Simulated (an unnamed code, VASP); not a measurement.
Hg: VASP beside the unnamed code

File INCAR:

```
ALGO = Normal
EDIFF = 1E-6
ENCUT = 500
GGA_COMPAT = F
ISIF = 2
ISMEAR = -1
LASPH = T
LCHARG = F
LREAL = F
LWAVE = F
NBANDS = 16
NELM = 120
PREC = Accurate
SIGMA = 0.1
```

File KPOINTS:

```
k-points
0
Gamma
  7 7 7
```

File POSCAR:

```
Hg
1.0
    1.7463233735      1.0082402698      2.1478810803
   -1.7463233735      1.0082402698      2.1478810803
    0.0000000000     -2.0164805396      2.1478810803
Hg
1
Direct
    0.0000000000      1.0000000000      0.0000000000
```

Input for the unnamed code:

```yaml
crystal:
  lattice:
    - [1.7463233735, 1.0082402698, 2.1478810803]
    - [-1.7463233735, 1.0082402698, 2.1478810803]
    - [0.0, -2.0164805396, 2.1478810803]
  atoms:
    - { symbol: Hg, position: [0.0, 1.0, 0.0] }
hamiltonian:
  xc: lda
  pseudopotentials:
    kind: paw
    paw:
      Hg: "pseudopotentials/Hg.paw"
basis:
  ecutwfc: 420
  fft_grid_basis: typed
kpoints:
  mp_grid: { grid: [7, 7, 7], shift: [0, 0, 0] }
magnetization:
  spin_polarized: false
scf:
  occupations: { method: fermi_dirac, width: 0.1 }
  lower_state_search: "off"
output:
  stress: true
```

Alike in both runs: task single point; functional LDA; k mesh 7 × 7 × 7; occupations fermi-dirac, width 0.1 eV; no spin polarisation.

|  | VASP | unnamed code |
| --- | --- | --- |
| version | VASP 6.6.1 | unnamed code |
| potentials or method | VASP PAW LDA potentials, release 64 (Hg_sv_GW), cutoff 500 eV | plane waves (420 eV) with PAW, scalar-relativistic |
| valence electrons in the cell | 20 | 20 |

VASP gave:

```
pressure (GPa)                                                : -0.2
traceless stress, the component that is largest in VASP (GPa) : 0.93
```

Question: Estimate the unnamed code's values.

Answer: Pressure (GPa): 0.9; traceless stress, the component that is largest in VASP (GPa): 0.74.

LDA's correlation is that of Perdew and Zunger in VASP and of Perdew and Wang (1992) in the unnamed code.

Neither program's run includes spin-orbit coupling.

Time and hardware:

- unnamed code: 0.44 s of wall time on 2 threads of an Arm Neoverse V2, started by `dft run input.yaml --threads 2 --pin off --max-ram 5120MiB --backend cpu --events-out ev --progress --plain --runs-dir out`.

Each run was timed once on a host shared with other jobs, which can slow it. A run may also have computed things that aren't shown. The unnamed code was a development build.
